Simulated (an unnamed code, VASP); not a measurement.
# Cu: VASP beside the unnamed code

File INCAR:

```
SYSTEM = Cu
ALGO = Fast
EDIFF = 1E-7
ENCUT = 520
GGA = PE
ISIF = 2
ISMEAR = 0
LASPH = .TRUE.
LCHARG = .TRUE.
LELF = .TRUE.
LREAL = .FALSE.
LVHAR = .TRUE.
LWAVE = .FALSE.
NBANDS = 18
NELM = 60
PREC = Accurate
SIGMA = 0.15
```

File KPOINTS:

```
k-points
0
G
  18 18 18
  0 0 0
```

The input POSCAR:

```
Cu
1.0
    1.2881869463     -4.1921214704      0.0000000000
    1.2881869463      4.1921214704      0.0000000000
    0.0000000000      0.0000000000      2.5142119659
Cu
2
Direct
    0.1340351705      0.8659648295      0.2500000000
    0.8659648295      0.1340351705      0.7500000000
```

Input for the unnamed code:

```yaml
crystal:
  lattice:
    - [1.2881869463, -4.1921214704, 0.0]
    - [1.2881869463, 4.1921214704, 0.0]
    - [0.0, 0.0, 2.5142119659]
  atoms:
    - { symbol: Cu, position: [0.1340351705, 0.8659648295, 0.25] }
    - { symbol: Cu, position: [0.8659648295, 0.1340351705, 0.75] }
basis:
  ecutwfc: 520.0
kpoints:
  mp_grid: { grid: [18, 18, 18] }
hamiltonian:
  xc: pbe
  pseudopotentials: { kind: paw, paw: { folder: soft_1 } }
scf:
  occupations: { method: gaussian, width: 0.15 }
output:
  forces: true
  stress: true
  eigenvalues: true
```

Change from the starting cell: mode 4 frozen in at +0.000 Å, equal normal strain along x and y +0.0400.

Alike in both runs: task single point; functional PBE; k mesh 18 × 18 × 18; occupations gaussian, width 0.15 eV; no spin polarisation.

```csv
,VASP,unnamed code
version,VASP 6.6.1,unnamed code
potentials or method,"VASP PAW PBE potentials, release 64 (Cu)","scalar-relativistic, plane waves, PAW"
plane-wave cutoff (eV),520,520
valence electrons in the cell,22,38
```

|  | VASP | unnamed code | unnamed code less VASP |
| --- | --- | --- | --- |
| gap on the k mesh at the Fermi level (eV) | none | none | - |
| pressure (GPa) | -7.2 | -7.9 | -0.71 |
| traceless stress, the component that is largest in VASP (GPa) | 3.37 | 3.33 | -0.041 |
| rms of the force components (eV/Å) | 0.048 | 0.050 | +0.0021 |

Atom by atom the forces differ by 0.002 eV/Å (rms over components). A gap of «none» marks a metal or a gap that the smearing closes. VASP's potentials hold 22 valence electrons a cell and the unnamed code's 38, so a difference there can come from the potentials and not from the codes.

Time and hardware:

|  | VASP | unnamed code |
| --- | --- | --- |
| wall time | not given | 39 s |
| run on | 1 core | 2 threads |
| processor | Intel Xeon 6975P-C (Granite Rapids) | Arm Neoverse N1 |
| launch command | `mpirun -np 1 vasp_std > vasp.out` | `dft run input.yaml --threads 2 --pin off --max-ram 4096MiB --backend cpu --events-out ev --progress --plain --runs-dir out` |

Each run was timed once on a host shared with other jobs, which can slow it. A run may also have computed things that aren't shown. The unnamed code was a development build. These times show the scale of the cost.
